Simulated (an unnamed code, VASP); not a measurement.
Al3GaN4: VASP beside the unnamed code

File INCAR:

```
PREC = Accurate
ENCUT = 600
EDIFF = 1E-6
ISMEAR = 0
SIGMA = 0.1
LREAL = F
LASPH = T
NELM = 80
ALGO = Normal
ISIF = 3
LWAVE = F
LCHARG = F
GGA = PE
IBRION = 2
NSW = 90
EDIFFG = -0.04
```

File KPOINTS:

```
Automatic mesh
0
Gamma
  6 6 6
```

File POSCAR:

```
Al3GaN4
1.0
   -2.3703821800      2.3703821800      4.7407643700
    2.3703821800     -2.3703821800      4.7407643700
    2.3703821800      2.3703821800     -4.7407643700
Al Ga N
3 1 4
Direct
    0.0000000000      0.0000000000      0.0000000000
    0.2500000000      0.7500000000      0.5000000000
    0.7500000000      0.2500000000      0.5000000000
    0.5000000000      0.5000000000      0.0000000000
    0.7500000000      0.7500000000      0.0000000000
    0.2500000000      0.2500000000      0.0000000000
    0.5000000000      0.0000000000      0.5000000000
    0.0000000000      0.5000000000      0.5000000000
```

Input for the unnamed code:

```yaml
crystal:
  lattice:
    - [-2.37038218, 2.37038218, 4.74076437]
    - [2.37038218, -2.37038218, 4.74076437]
    - [2.37038218, 2.37038218, -4.74076437]
  atoms:
    - { symbol: Al, position: [0.0, 0.0, 0.0] }
    - { symbol: Al, position: [0.25, 0.75, 0.5] }
    - { symbol: Al, position: [0.75, 0.25, 0.5] }
    - { symbol: Ga, position: [0.5, 0.5, 0.0] }
    - { symbol: "N", position: [0.75, 0.75, 0.0] }
    - { symbol: "N", position: [0.25, 0.25, 0.0] }
    - { symbol: "N", position: [0.5, 0.0, 0.5] }
    - { symbol: "N", position: [0.0, 0.5, 0.5] }
basis:
  ecutwfc: 420
kpoints:
  mp_grid: { grid: [6, 6, 6] }
hamiltonian:
  xc: pbe
scf:
  occupations: { method: gaussian, width: 0.1 }
  lower_state_search: "off"
output:
  forces: true
  stress: true
  eigenvalues: true
relax:
  adjacent_minimum: "off"
  f_tol: 0.04
  max_steps: 70
  cell: { stress_tol: 0.4 }
```

Alike in both runs: task relaxation of cell and atoms; functional PBE; k mesh 6 × 6 × 6; occupations gaussian, width 0.1 eV; no spin polarisation.

|  | VASP | unnamed code |
| --- | --- | --- |
| version | VASP 6.6.1 | unnamed code |
| potentials or method | VASP PAW PBE potentials, release 64 (Al, Ga_d, N), cutoff 600 eV | scalar-relativistic, plane waves, PAW |
| valence electrons in the cell | 42 | 42 |

```tsv
	VASP	unnamed code	unnamed code less VASP
gap on the k mesh at the Fermi level, each at its own relaxed structure (eV)	2.27	2.28	+0.018
relaxed volume (Å³/atom)	8.77	8.77	-0.002
relaxed cell length with the largest relative difference (Å)	5.053	5.053	+0.0006
```

Noted on VASP's run: the volume moved by over 15 %.

Run times:

|  | VASP | unnamed code |
| --- | --- | --- |
| wall time | not given | 50 s |
| run on | 1 core | 1 thread |
| processor | AMD EPYC 7R43 (Zen 3) | Intel Xeon at 2.7 GHz |
| launch command | `mpirun -np 1 vasp_std > vasp.out` | `dft run input.yaml --threads 1 --pin off --max-ram 2560MiB --backend cpu --events-out ev --progress --plain --runs-dir out` |

Each time is that of a single run on a shared host, so it is rough. The unnamed code's time covers its whole relaxation, of 9 steps. The unnamed code was a development build. These times show the scale of the cost.
